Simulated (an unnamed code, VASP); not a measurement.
BAs: VASP beside the unnamed code

INCAR

```
SYSTEM = BAs
PREC     = Accurate       ! precision mode
ENCUT    = 420            ! plane-wave cutoff, eV
EDIFF    = 1E-6           ! SCF threshold, eV
ISMEAR   = 0              ! smearing method
SIGMA    = 0.04           ! smearing width, eV
LREAL    = .False.        ! projectors in reciprocal space
LASPH    = .True.         ! aspherical terms in the spheres
NELM     = 120            ! most SCF steps
ALGO     = Normal         ! electronic algorithm
ISIF     = 2              ! what is computed and relaxed
LWAVE    = .False.        ! write WAVECAR
LCHARG   = .False.        ! write CHGCAR
LDIPOL   = .True.       
IDIPOL   = 3            
DIPOL    = 0.5 0.5 0.660
GGA      = PS             ! functional
IVDW     = 13             ! dispersion correction
NBANDS   = 11             ! bands
GGA_COMPAT= .False.      
NELMDL   = -8
```

File KPOINTS:

```
regular mesh
0
Gamma
  12 12 1
  0 0 0
```

File POSCAR:

```
BAs
1.0
    3.3565409011      0.0000000000      0.0000000000
   -1.6782704506      2.9068496892      0.0000000000
    0.0000000000      0.0000000000     21.6800000000
B As
1 1
Direct
    0.3333333333      0.6666666667      0.6607085661
    0.0000000000      0.0000000000      0.6584804241
```

Input for the unnamed code:

```yaml
crystal:
  lattice:
    - [3.3565409011, 0.0, 0.0]
    - [-1.6782704506, 2.9068496892, 0.0]
    - [0.0, 0.0, 21.68]
  atoms:
    - { symbol: B, position: [0.3333333333, 0.6666666667, 0.6607085661] }
    - { symbol: As, position: [0.0, 0.0, 0.6584804241] }
basis:
  ecutwfc: 420
kpoints:
  mp_grid: { grid: [12, 12, 1] }
hamiltonian:
  xc: pbesol
  dispersion: d4
  pseudopotentials: { kind: paw, paw: { folder: soft_1 } }
scf:
  occupations: { method: gaussian, width: 0.04 }
  n_extra_bands: 6
  max_iter: 160
output:
  forces: true
  eigenvalues: true
efield:
  axis: 3
  dipole_correction: true
```

Alike in both runs: task single point; functional PBEsol; dispersion D4; k mesh 12 × 12 × 1; occupations gaussian, width 0.04 eV; no spin polarisation.

```csv
,VASP,unnamed code
version,VASP 6.6.1,unnamed code
potentials or method,"VASP PAW PBE potentials, release 64 (B, As), cutoff 420 eV","scalar-relativistic, plane waves, PAW"
valence electrons in the cell,8,18
```

```tsv
	VASP	unnamed code	unnamed code less VASP
gap on the k mesh at the Fermi level (eV)	0.74	0.75	+0.012
least direct gap on the mesh (eV)	0.74	0.75	+0.012
rms of the force components (eV/Å)	0.036	0.038	+0.0023
```

VASP's potentials were made for PBE, not for PBEsol, and the unnamed code warns of the same on its side. Atom by atom the forces differ by 0.002 eV/Å (rms over components). VASP's potentials hold 8 valence electrons a cell and the unnamed code's 18, so a difference there can come from the potentials and not from the codes.

Cost of the runs:

- unnamed code: 3.3 s of wall time on 2 threads of an Arm Neoverse V2, started by `dft run input.yaml --threads 2 --pin off --max-ram 5120MiB --backend cpu --events-out ev --progress --plain --runs-dir out`.

Each run was timed once on a shared host, so it is rough. A run may also have computed things that aren't shown. The unnamed code was a development build.
